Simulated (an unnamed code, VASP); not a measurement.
## One calculation of Zn5S, two programs

```
CELL_PARAMETERS angstrom
4.04097 0.00000 0.00000
0.00000 4.04097 0.00000
0.00000 0.00000 6.95637
ATOMIC_POSITIONS crystal
Zn 0.50000 0.50000 0.75677
Zn 0.50000 0.50000 0.24323
Zn 0.00000 0.50000 0.50000
Zn 0.50000 0.00000 0.50000
Zn 0.50000 0.50000 0.00000
S 0.50000 0.50000 0.50000
```

Alike in both runs: task relaxation of cell and atoms; functional PBE; k mesh 4 × 4 × 4; occupations gaussian, width 0.1 eV; no spin polarisation.

```csv
,VASP,unnamed code
version,VASP 6.6.1,unnamed code
potentials or method,"VASP PAW PBE potentials, release 64 (Zn, S)","scalar-relativistic, plane waves, PAW"
plane-wave cutoff (eV),600,420
valence electrons in the cell,66,66
```

The unnamed code gave:

```
gap on the k mesh at the Fermi level, each at its own relaxed structure (eV)  : none
relaxed volume (Å³/atom)                                                      : 46.39
relaxed length of the cell vector where the two differ most in proportion (Å) : 5.486
```

Question: Which values does VASP return?

Answer: gap on the k mesh at the Fermi level, each at its own relaxed structure (eV): none; relaxed volume (Å³/atom): 45.43; relaxed length of the cell vector where the two differ most in proportion (Å): 5.427.

A gap of «none» marks a metal or a gap that the smearing closes.

The k mesh is coarse, so the values compare programs but aren't converged. Noted on VASP's run: the volume moved by over 15 %.

Time and hardware:

- unnamed code: 5.5 min of wall time on 1 thread of an AMD EPYC (Zen 3), started by `dft run input.yaml --threads 1 --pin off --max-ram 2560MiB --backend cpu --events-out ev --progress --plain --runs-dir out`.

Each run was timed once on a shared host, so it is rough. The unnamed code's time covers its whole relaxation, of 18 steps. The unnamed code was a development build.
